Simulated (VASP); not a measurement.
**CrSeS: single point with r2SCAN**

Slab: CrSeS, a slab with vacuum.

```
Cr S Se
1.0
     3.15467    0.00000    0.00000
    -1.57734    2.73203    0.00000
     0.00000    0.00000   29.80980
Cr S Se
1 1 1
Cartesian
  0.0000 0.0000 9.0804
  0.0000 1.8214 10.4584
  1.5773 0.9107 7.4612
```

```json
{
  "Program": "VASP 6.6.1",
  "Task": "single point",
  "Functional": "r2SCAN",
  "Potentials or basis": "VASP PAW PBE potentials, release 64 (Cr_pv, S, Se)",
  "Cutoff": "520 eV",
  "k mesh": "12 × 12 × 1",
  "Occupations": "fermi-dirac, width 0.02 eV",
  "Spin": "no spin polarisation"
}
```

```
Largest force          : 0.027 eV/Å
Band gap on the k mesh : zero (band 12 reaches -2.57 eV, above the bottom of band 13 at -2.60 eV)
```

Forces in eV/Å, atoms in the order of the input:
```
Cr   0.000  0.000  0.020
S    0.000  0.000 -0.027
Se   0.000  0.000  0.007
```

Levels at points of the mesh, in eV from the Fermi level:
```csv
k point,band 8,band 9,band 10,band 11,band 12,band 13,band 14,band 15,band 16,band 17
"(0.00, 0.00, 0.00)",-3.30,-3.01,-0.99,-0.99,-0.58,0.66,0.66,2.66,3.14,3.14
"(0.50, 0.00, 0.00)",-4.14,-3.57,-3.16,-1.52,-1.47,0.04,0.57,2.52,2.65,2.86
```

Run time: 5.9 min on 1 thread of Intel(R) Xeon(R) Platinum 8488C (Sapphire Rapids), with other jobs on the host, peak memory 0.44 GiB.

Caveat: the PAW data sets were made with another functional, which shifts forces and pressure a little; the run has no spin polarisation. With open d or f shells a metallic result of r2SCAN can be an artefact of self-interaction; +U or a hybrid may open a gap.
